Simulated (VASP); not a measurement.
**LaLu2N3: single point with PBE**

LaLu2N3:

```
CELL_PARAMETERS angstrom
-2.55168 2.55168 4.45050
2.55168 -2.55168 4.45050
2.55168 2.55168 -4.45050
ATOMIC_POSITIONS crystal
La 0.50000 0.50000 0.00000
Lu 0.75000 0.25000 0.50000
Lu 0.25000 0.75000 0.50000
N 0.50000 0.00000 0.50000
N 0.00000 0.50000 0.50000
N 0.00000 0.00000 0.00000
```

The cell was generated, and may not be a known phase.

```
Program                : VASP 6.6.1
Task                   : single point
Functional             : PBE
Potentials or basis    : VASP PAW PBE potentials, release 64 (La, Lu, N)
Cutoff                 : 600 eV
k mesh                 : 3 × 3 × 3
Occupations            : gaussian, width 0.15 eV
Spin                   : no spin polarisation
Dipole correction      : no
Further INCAR settings : ALGO = Normal; EDIFF = 1e-06; NBANDS = 47
```

The pressure is 0.3 GPa and the band gap on the k mesh is zero (bands 38 and 39 overlap by 0.16 eV).

Stress tensor (GPa, compression positive):
```
-0.12  0.00  0.00
 0.00 -0.12  0.00
 0.00  0.00  1.11
```

Levels at points of the mesh, in eV from the Fermi level:
```
           k point  band 34  band 35  band 36  band 37  band 38  band 39  band 40  band 41  band 42  band 43
(0.00, 0.00, 0.00)    -2.34    -0.92    -0.92    -0.53    -0.23     0.61     0.61     1.45     1.45     1.55
```

Run time: 91 s on 1 thread of Intel(R) Xeon(R) Processor (Emerald Rapids) (shared host), peak memory 0.36 GiB.

Caveat: the k points lie up to 0.47 Å⁻¹ apart; semilocal functionals underestimate gaps, and a narrow one can read as zero; spin-orbit coupling is left out, which moves the levels of the heavy elements.
